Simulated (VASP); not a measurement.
Input of a VASP 6.6.1 run:

Contents of INCAR:

```
SYSTEM = H7C2Cl
ALGO = Normal
EDIFF = 1E-7
EDIFFG = -0.3
ENCUT = 520
GGA = PE
GGA_COMPAT = .FALSE.
IBRION = 2
ISIF = 2
ISMEAR = -1
IVDW = 12
LASPH = .TRUE.
LCHARG = .FALSE.
LREAL = .FALSE.
LWAVE = .FALSE.
NELM = 120
NELMIN = 4
NSW = 35
PREC = Accurate
SIGMA = 0.05
```

KPOINTS

```
k-points
0
G
  1 1 1
  0 0 0
```

Contents of POSCAR:

```
H7C2Cl
1.0
    8.4553600000      0.0000000000      0.0000000000
    0.0000000000      8.4553600000      0.0000000000
    0.0000000000      0.0000000000      8.4553600000
C Cl H
6 3 21
Direct
    0.7904844000      0.0358069000      0.2909654000
    0.5063960000      0.0733059000      0.6269121000
    0.6020002000      0.6570974000      0.0369766000
    0.9868677000      0.4987567000      0.4189832000
    0.2456399000      0.9247388000      0.8945142000
    0.9251167000      0.3236236000      0.8934549000
    0.9814003000      0.0413933000      0.2031867000
    0.6149803000      0.0984933000      0.8051262000
    0.4711033000      0.6935958000      0.1973483000
    0.7145541000     -0.0409021000      0.2208815000
    0.8009444000     -0.0100877000      0.4107389000
    0.7422357000      0.1550827000      0.2935612000
    0.4852293000      0.1888086000      0.5742574000
    0.5749102000      0.0000387000      0.5462949000
    0.3943703000      0.0160675000      0.6540308000
    0.6383920000      0.7696781000     -0.0136459000
    0.7047856000      0.5931922000      0.0807110000
    0.5407918000      0.5866816000     -0.0516606000
    0.9774494000      0.6230358000      0.4517572000
    0.9397108000      0.4255789000      0.5140062000
    1.1106314000      0.4688342000      0.3990996000
    0.9196793000      0.4775778000      0.3110696000
    0.3563985000      0.9165050000      0.8291469000
    0.2706059000      0.9301136000      1.0208311000
    0.1731493000      0.8211839000      0.8694213000
    0.1824058000      1.0311526000      0.8586576000
    0.8850502000      0.2036366000      0.9180707000
    1.0511367000      0.3328773000      0.9187827000
    0.8601872000      0.4066557000      0.9676032000
    0.9040929000      0.3513248000      0.7693631000
```

Potentials or basis: VASP PAW PBE potentials, release 64 (C, Cl, H).

Run with:

```bash
$ cat potpaw_PBE.64/C/POTCAR potpaw_PBE.64/Cl/POTCAR potpaw_PBE.64/H/POTCAR > POTCAR
$ mpirun -np 1 vasp_gam > vasp.out
```

Q: What does it give for the dispersion energy per atom?

A: -0.027 eV.

Stress tensor (GPa, compression positive):
```
 0.54  0.12 -0.09
 0.12  0.39 -0.13
-0.09 -0.13  0.49
```

Caveat: the k points lie up to 0.74 Å⁻¹ apart; the relaxation stopped at its first step, so nothing moved.

Timing: the PBE+D3(BJ) relaxation behind this (30 atoms in its input) needed 71 s of wall time on one MPI rank of Intel Xeon 8481C. The host was shared with other jobs, which can slow a run.
